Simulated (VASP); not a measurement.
Input of a VASP 6.6.1 run:

INCAR

```
ALGO = Normal ; EDIFF = 1E-6
ENCUT = 520 ; GGA = PE
ISIF = 2 ; ISMEAR = 0
ISPIN = 2 ; LASPH = T
LCHARG = T ; LELF = T
LMAXMIX = 6 ; LORBIT = 11
LREAL = F ; LVHAR = T
LWAVE = F ; MAGMOM = 0.05 0 0
NBANDS = 22 ; NELM = 150
PREC = Accurate ; SIGMA = 0.05
```

Contents of KPOINTS:

```
k-points
0
Gamma
  10 10 10
```

The input POSCAR:

```
PaSi2
1.0
    4.0496383677      0.0000000000      0.0000000000
   -2.0248191838      3.5070897026      0.0000000000
    0.0000000000      0.0000000000      3.9275056921
Pa Si
1 2
Direct
    0.0000000000      0.0000000000      0.0000000000
    0.3333333333      0.6666666667      0.5000000000
    0.6666666667      0.3333333333      0.5000000000
```

Potentials or basis: VASP PAW PBE potentials, release 64 (Pa, Si).

Run with:

```bash
$ cat potpaw_PBE.64/Pa/POTCAR potpaw_PBE.64/Si/POTCAR > POTCAR
$ mpirun -np 1 vasp_std > vasp.out
```

(1) What does it give for the net moment?

(2) What does it give for the pressure?

Answers

(1) 0.00 μB per cell.

(2) -0.1 GPa.

Run time: the PBE single point behind this (3 atoms in its input) took 3.6 min of wall time on one MPI rank of Intel Xeon Platinum 8488C (Sapphire Rapids). The host was shared with other jobs, which can slow a run.
